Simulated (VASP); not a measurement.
# C (P6_3/mmc) in VASP: vibrations by perturbation theory with PBEsol

Aim: the vibrations by perturbation theory of C with PBEsol.

All numbers are computed with VASP 6.6.1; they aren't measurements. Logs are shortened: lines on timing, memory, paths and dates and some standing lists are left out, and cuts for length are marked.

## 1. The cell of the first run

The structure is hexagonal, space group P6_3/mmc (No. 194). Conventional cell: a = 2.505 Å, b = 2.505 Å, c = 8.265 Å, α = 90.00°, β = 90.00°, γ = 120.00°. C (site symmetry 3m) has 4 C at 1.54 Å within 2.0 Å. C (site symmetry 3m) has 4 C at 1.54 to 1.56 Å within 2.0 Å.

## 2. Vibrations by perturbation theory, PBEsol

INCAR reads:

```
  PREC = Accurate
  ENCUT = 520
  EDIFF = 1E-8
  ISMEAR = 0
  SIGMA = 0.01
  LREAL = F
  LASPH = T
  NELM = 60
  ALGO = Normal
  ISIF = 2
  LWAVE = F
  LCHARG = F
  GGA = PS
  IBRION = 8
  NSW = 1
  LEPSILON = T
```

KPOINTS reads:

```
Automatic mesh
0
Gamma
  9 9 4
```

POSCAR reads:

```
C
1.0
    2.5053737401      0.0000000000      0.0000000000
   -1.2526868701      2.1697173049      0.0000000000
    0.0000000000      0.0000000000      8.2646229968
C
8
Direct
    0.0000000000      0.0000000000      0.0007994455
    0.3333333333      0.6666666667      0.2492930545
    0.0000000000      0.0000000000      0.5007994455
    0.6666666667      0.3333333333      0.7492930545
    0.0000000000      0.0000000000      0.1867005545
    0.3333333333      0.6666666667      0.4382069455
    0.0000000000      0.0000000000      0.6867005545
    0.6666666667      0.3333333333      0.9382069455
```

Potentials or basis: VASP PAW PBE potentials, release 64 (C).

The run is started by

```
cat potpaw_PBE.64/C/POTCAR > POTCAR
mpirun -np 1 vasp_std > vasp.out
```

OUTCAR:

```text
PREC = Accurate
   ENCUT = 520
   EDIFF = 1E-8
   ISMEAR = 0
   LREAL = F
   LASPH = T
   NELM = 60
   ISIF = 2
   GGA = PS
   IBRION = 8
   NSW = 1
   LEPSILON = T

 ion  position               nearest neighbor table
   1  0.000  0.000  0.001-   8 1.54   8 1.54   8 1.54   5 1.54
   2  0.333  0.667  0.249-   5 1.54   5 1.54   5 1.54   6 1.56
   3  0.000  0.000  0.501-   6 1.54   6 1.54   6 1.54   7 1.54
   4  0.667  0.333  0.749-   7 1.54   7 1.54   7 1.54   8 1.56
   5  0.000  0.000  0.187-   2 1.54   2 1.54   2 1.54   1 1.54
   6  0.333  0.667  0.438-   3 1.54   3 1.54   3 1.54   2 1.56
   7  0.000  0.000  0.687-   4 1.54   4 1.54   4 1.54   3 1.54
   8  0.667  0.333  0.938-   1 1.54   1 1.54   1 1.54   4 1.56

  LATTYP: Found a hexagonal cell.
 ALAT       =     2.5053737401
 C/A-ratio  =     3.2987585303

  Lattice vectors:

 A1 = (   2.5053737401,   0.0000000000,   0.0000000000)
 A2 = (  -1.2526868701,   2.1697173049,   0.0000000000)
 A3 = (   0.0000000000,   0.0000000000,   8.2646229968)

Analysis of symmetry for initial positions (statically):
=====================================================================
 Subroutine PRICEL returns:
 Original cell was already a primitive cell.

 Routine SETGRP: Setting up the symmetry group for a
 hexagonal supercell.

 Subroutine GETGRP returns: Found 24 space group operations
 (whereof  6 operations were pure point group operations)
 out of a pool of 24 trial point group operations.

The static configuration has the point symmetry C_3v.
 The point group associated with its full space group is D_6h.

Analysis of symmetry for dynamics (positions and initial velocities):
[... 921 lines left out ...]
 ------------------------------------
               1X          1Y          1Z          2X          2Y          2Z          3X          3Y          3Z          4X          4Y          4Z          5X          5Y          5Z          6X          6Y          6Z          7X          7Y          7Z          8X          8Y          8Z
  1X   -38.641074    0.000000   -0.000000    0.506470   -0.000000   -0.000000   -0.012130    0.000000    0.000000   -0.066393    0.000000    0.000000    5.969540   -0.000000    0.000000    0.710599   -0.000000    0.000000    0.027380   -0.000000    0.000000   31.505608   -0.000000   -0.000000
  1Y     0.000000  -38.641074    0.000000   -0.000000    0.506470    0.000000    0.000000   -0.012130   -0.000000    0.000000   -0.066393    0.000000   -0.000000    5.969540    0.000000   -0.000000    0.710599    0.000000   -0.000000    0.027380    0.000000   -0.000000   31.505608    0.000000
  1Z     0.000000    0.000000  -49.927519    0.000000    0.000000    5.418453    0.000000    0.000000    0.230917   -0.000000    0.000000    5.763778    0.000000    0.000000   13.895592    0.000000    0.000000   -0.397557    0.000000   -0.000000    1.599737   -0.000000    0.000000   23.416598
  2X     0.514658   -0.000000   -0.000000  -38.191401    0.000000   -0.000000   -0.059111    0.000000    0.000000   -0.044065    0.000000    0.000000   31.500019   -0.000000   -0.000000    5.941410   -0.000000    0.000000    0.707915   -0.000000    0.000000   -0.369424    0.000000   -0.000000
  2Y    -0.000000    0.514658   -0.000000    0.000000  -38.191401   -0.000000    0.000000   -0.059111    0.000000    0.000000   -0.044065    0.000000   -0.000000   31.500019    0.000000   -0.000000    5.941410   -0.000000   -0.000000    0.707915   -0.000000    0.000000   -0.369424    0.000000
  2Z    -0.000000    0.000000    5.424168   -0.000000    0.000000  -46.927592   -0.000000    0.000000    5.763255    0.000000   -0.000000    0.196936   -0.000000   -0.000000   23.436077    0.000000   -0.000000   11.745476   -0.000000    0.000000   -0.414125   -0.000000    0.000000    0.775805
  3X    -0.012130    0.000000   -0.000000   -0.066393    0.000000    0.000000  -38.641074    0.000000   -0.000000    0.506470   -0.000000    0.000000    0.027380   -0.000000   -0.000000   31.505608   -0.000000   -0.000000    5.969540   -0.000000    0.000000    0.710599   -0.000000   -0.000000
  3Y     0.000000   -0.012130    0.000000    0.000000   -0.066393   -0.000000    0.000000  -38.641074    0.000000   -0.000000    0.506470   -0.000000   -0.000000    0.027380   -0.000000   -0.000000   31.505608   -0.000000   -0.000000    5.969540    0.000000   -0.000000    0.710599    0.000000
  3Z    -0.000000    0.000000    0.230917    0.000000    0.000000    5.763778    0.000000   -0.000000  -49.927519   -0.000000   -0.000000    5.418453   -0.000000   -0.000000    1.599737    0.000000   -0.000000   23.416598   -0.000000   -0.000000   13.895592   -0.000000   -0.000000   -0.397557
  4X    -0.059111    0.000000   -0.000000   -0.044065    0.000000   -0.000000    0.514658   -0.000000   -0.000000  -38.191401    0.000000    0.000000    0.707915   -0.000000    0.000000   -0.369424    0.000000   -0.000000   31.500019   -0.000000    0.000000    5.941410   -0.000000   -0.000000
  4Y     0.000000   -0.059111    0.000000    0.000000   -0.044065   -0.000000   -0.000000    0.514658    0.000000    0.000000  -38.191401    0.000000   -0.000000    0.707915    0.000000    0.000000   -0.369424    0.000000   -0.000000   31.500019    0.000000   -0.000000    5.941410    0.000000
  4Z     0.000000    0.000000    5.763255   -0.000000   -0.000000    0.196936    0.000000   -0.000000    5.424168    0.000000    0.000000  -46.927592    0.000000    0.000000   -0.414125    0.000000    0.000000    0.775805    0.000000    0.000000   23.436077    0.000000    0.000000   11.745476
  5X     5.969540   -0.000000    0.000000   31.505608   -0.000000   -0.000000    0.027380   -0.000000    0.000000    0.710599   -0.000000    0.000000  -38.641074    0.000000   -0.000000   -0.066393    0.000000    0.000000   -0.012130    0.000000    0.000000    0.506470   -0.000000   -0.000000
  5Y    -0.000000    5.969540    0.000000   -0.000000   31.505608    0.000000   -0.000000    0.027380    0.000000   -0.000000    0.710599    0.000000    0.000000  -38.641074    0.000000    0.000000   -0.066393    0.000000    0.000000   -0.012130   -0.000000   -0.000000    0.506470    0.000000
  5Z     0.000000    0.000000   13.895592   -0.000000    0.000000   23.416598    0.000000   -0.000000    1.599737    0.000000    0.000000   -0.397557    0.000000    0.000000  -49.927519   -0.000000    0.000000    5.763778    0.000000    0.000000    0.230917    0.000000    0.000000    5.418453
  6X     0.707915   -0.000000    0.000000    5.941410   -0.000000   -0.000000   31.500019   -0.000000    0.000000   -0.369424    0.000000   -0.000000   -0.059111    0.000000   -0.000000  -38.191401    0.000000    0.000000    0.514658   -0.000000   -0.000000   -0.044065    0.000000   -0.000000
  6Y    -0.000000    0.707915    0.000000   -0.000000    5.941410    0.000000   -0.000000   31.500019    0.000000    0.000000   -0.369424    0.000000    0.000000   -0.059111    0.000000    0.000000  -38.191401    0.000000   -0.000000    0.514658    0.000000    0.000000   -0.044065   -0.000000
  6Z     0.000000    0.000000   -0.414125    0.000000    0.000000   11.745476    0.000000    0.000000   23.436077    0.000000    0.000000    0.775805    0.000000    0.000000    5.763255    0.000000    0.000000  -46.927592    0.000000   -0.000000    5.424168   -0.000000   -0.000000    0.196936
  7X     0.027380   -0.000000   -0.000000    0.710599   -0.000000   -0.000000    5.969540   -0.000000    0.000000   31.505608   -0.000000   -0.000000   -0.012130    0.000000   -0.000000    0.506470   -0.000000    0.000000  -38.641074    0.000000   -0.000000   -0.066393    0.000000    0.000000
  7Y    -0.000000    0.027380   -0.000000   -0.000000    0.710599    0.000000   -0.000000    5.969540    0.000000   -0.000000   31.505608   -0.000000    0.000000   -0.012130    0.000000   -0.000000    0.506470   -0.000000    0.000000  -38.641074    0.000000    0.000000   -0.066393   -0.000000
  7Z    -0.000000   -0.000000    1.599737   -0.000000   -0.000000   -0.397557   -0.000000   -0.000000   13.895592    0.000000   -0.000000   23.416598   -0.000000    0.000000    0.230917   -0.000000   -0.000000    5.418453    0.000000   -0.000000  -49.927519    0.000000    0.000000    5.763778
  8X    31.500019   -0.000000   -0.000000   -0.369424    0.000000   -0.000000    0.707915   -0.000000    0.000000    5.941410   -0.000000    0.000000    0.514658   -0.000000   -0.000000   -0.044065    0.000000    0.000000   -0.059111    0.000000    0.000000  -38.191401    0.000000   -0.000000
  8Y    -0.000000   31.500019    0.000000    0.000000   -0.369424    0.000000   -0.000000    0.707915   -0.000000   -0.000000    5.941410   -0.000000   -0.000000    0.514658   -0.000000    0.000000   -0.044065    0.000000    0.000000   -0.059111    0.000000    0.000000  -38.191401   -0.000000
  8Z    -0.000000   -0.000000   23.436077   -0.000000    0.000000    0.775805   -0.000000    0.000000   -0.414125    0.000000   -0.000000   11.745476   -0.000000    0.000000    5.424168    0.000000   -0.000000    0.196936   -0.000000    0.000000    5.763255   -0.000000    0.000000  -46.927592

 Eigenvectors and eigenvalues of the dynamical matrix
 ----------------------------------------------------

   1 f  =   39.537523 THz   248.421581 2PiTHz 1318.829792 cm-1   163.513981 meV
             X         Y         Z           dx          dy          dz
      0.000000  0.000000  0.006607     0.000000    0.000000   -0.429802
     -0.000000  1.446478  2.060313     0.000000    0.000000   -0.255481
      0.000000  0.000000  4.138919     0.000000    0.000000    0.429802
      1.252687  0.723239  6.192625     0.000000    0.000000    0.255481
      0.000000  0.000000  1.543010    -0.000000   -0.000000    0.429802
     -0.000000  1.446478  3.621615    -0.000000   -0.000000   -0.255481
      0.000000  0.000000  5.675321    -0.000000   -0.000000   -0.429802
      1.252687  0.723239  7.753927    -0.000000   -0.000000    0.255481
[... 243 lines left out ...]
  24 f/i=    0.002209 THz     0.013881 2PiTHz    0.073691 cm-1     0.009137 meV
             X         Y         Z           dx          dy          dz
      0.000000  0.000000  0.006607     0.000000    0.000000   -0.353574
     -0.000000  1.446478  2.060313     0.000000    0.000000   -0.353532
      0.000000  0.000000  4.138919     0.000000    0.000000   -0.353574
      1.252687  0.723239  6.192625     0.000000    0.000000   -0.353532
      0.000000  0.000000  1.543010     0.000000    0.000000   -0.353574
     -0.000000  1.446478  3.621615     0.000000    0.000000   -0.353532
      0.000000  0.000000  5.675321     0.000000    0.000000   -0.353574
      1.252687  0.723239  7.753927     0.000000    0.000000   -0.353532

--------------------------------------------------------------------------------------------------------

 MACROSCOPIC STATIC DIELECTRIC TENSOR IONIC CONTRIBUTION
 ------------------------------------------------------
           0.000145    -0.000000    -0.000000
          -0.000000     0.000145     0.000000
          -0.000000     0.000000     0.000000
 ------------------------------------------------------

 ELASTIC MODULI CONTR FROM IONIC RELAXATION (kBar)
 Direction    XX          YY          ZZ          XY          YZ          ZX
 --------------------------------------------------------------------------------
 XX        -109.5012     62.5483     27.4424      0.0000      0.0000      0.0000
 YY          62.5483   -109.5012     27.4424      0.0000     -0.0000     -0.0000
 ZZ          27.4424     27.4424    -32.4484     -0.0000     -0.0000     -0.0000
 XY           0.0000      0.0000     -0.0000    -86.0247     -0.0000     -0.0000
 YZ           0.0000      0.0000     -0.0000     -0.0000    -63.3170      0.0000
 ZX           0.0000     -0.0000     -0.0000     -0.0000      0.0000    -54.0987
 --------------------------------------------------------------------------------

 PIEZOELECTRIC TENSOR IONIC CONTR  for field in x, y, z        (C/m^2)
          XX          YY          ZZ          XY          YZ          ZX
  --------------------------------------------------------------------------------
  x     0.00000    -0.00000    -0.00000    -0.00000     0.00000     0.00000
  y    -0.00000    -0.00000    -0.00000     0.00000     0.00000     0.00000
  z     0.00000     0.00000    -0.00000    -0.00000     0.00000     0.00000
```

Wall time 24 min (1 thread of Intel Xeon (Emerald Rapids), shared host); peak memory 0.42 GiB.

Results:

- Electronic dielectric tensor (diagonal): 5.80, 5.80, 6.00
- Born charges (mean of the diagonal): C +0.01, -0.01 (each value once) e
- Highest phonon frequency at Γ: 1319 cm⁻¹

Phonon frequencies in cm⁻¹ (negative: imaginary):
| q point | frequencies |
| --- | --- |
| (0.000, 0.000, 0.000) | 0 0 0 388 388 407 407 531 531 702 712 1064 1216 1216 1245 1251 1251 1263 1263 1290 1298 1312 1312 1319 |

Electronic dielectric tensor:
```
5.80 0.00 0.00
0.00 5.80 0.00
0.00 0.00 6.00
```

Born effective charge tensors (e):
atom 1, C
```
0.02 0.00 0.00
0.00 0.02 0.00
0.00 0.00 0.00
```
atom 2, C
```
-0.02  0.00  0.00
 0.00 -0.02  0.00
 0.00  0.00  0.00
```
atom 3, C
```
0.02 0.00 0.00
0.00 0.02 0.00
0.00 0.00 0.00
```
atom 4, C
```
-0.02  0.00  0.00
 0.00 -0.02  0.00
 0.00  0.00  0.00
```
atom 5, C
```
0.02 0.00 0.00
0.00 0.02 0.00
0.00 0.00 0.00
```
atom 6, C
```
-0.02  0.00  0.00
 0.00 -0.02  0.00
 0.00  0.00  0.00
```
atom 7, C
```
0.02 0.00 0.00
0.00 0.02 0.00
0.00 0.00 0.00
```
atom 8, C
```
-0.02  0.00  0.00
 0.00 -0.02  0.00
 0.00  0.00  0.00
```

Caveat: the cell stands under pressure or tension, which shifts response properties.
